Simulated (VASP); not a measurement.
Input of a VASP 6.6.1 run:

INCAR

```
SYSTEM = ZnO
ALGO     = Normal         ! electronic algorithm
DIPOL    = 0.5 0.5 0.500
EDIFF    = 1E-6           ! SCF threshold, eV
ENCUT    = 520            ! plane-wave cutoff, eV
GGA_COMPAT= .False.      
IDIPOL   = 3            
ISIF     = 2              ! what is computed and relaxed
ISMEAR   = 0              ! smearing method
LASPH    = .True.         ! aspherical terms in the spheres
LCHARG   = .False.        ! write CHGCAR
LDIPOL   = .True.       
LREAL    = .False.        ! projectors in reciprocal space
LWAVE    = .False.        ! write WAVECAR
NBANDS   = 16             ! bands
NELM     = 120            ! most SCF steps
NELMDL   = -8           
PREC     = Accurate       ! precision mode
SIGMA    = 0.02           ! smearing width, eV
```

KPOINTS

```
k-points
0
Gamma
  12 12 1
  0 0 0
```

POSCAR

```
ZnO
1.0
    3.0370000000      0.0000000000      0.0000000000
   -1.5185000000      2.6301191513      0.0000000000
    0.0000000000      0.0000000000     28.0000000000
Zn O
1 1
Direct
    0.3333333333      0.6666666667      0.5127500000
    0.6666666667      0.3333333333      0.4872500000
```

Potentials or basis: VASP PAW LDA potentials, release 64 (Zn, O).

Command:

```console
$ cat potpaw_LDA.64/Zn/POTCAR potpaw_LDA.64/O/POTCAR > POTCAR
$ mpirun -np 1 vasp_std > vasp.out
```

Task: Estimate the largest force.

Result: 2.402 eV/Å.

Task: Predict the band gap on the k mesh.

Result: 0.63 eV.

Forces on the atoms (eV/Å):
```
Zn   0.000  0.000 -2.402
O    0.000  0.000  2.402
```

Caveat: semilocal functionals underestimate gaps, and a narrow one can read as zero.

Cost: the LDA single point behind this (2 atoms in its input) took 96 s of wall time on one MPI rank of Intel Xeon 8481C. The host was shared with other jobs, which can slow a run.
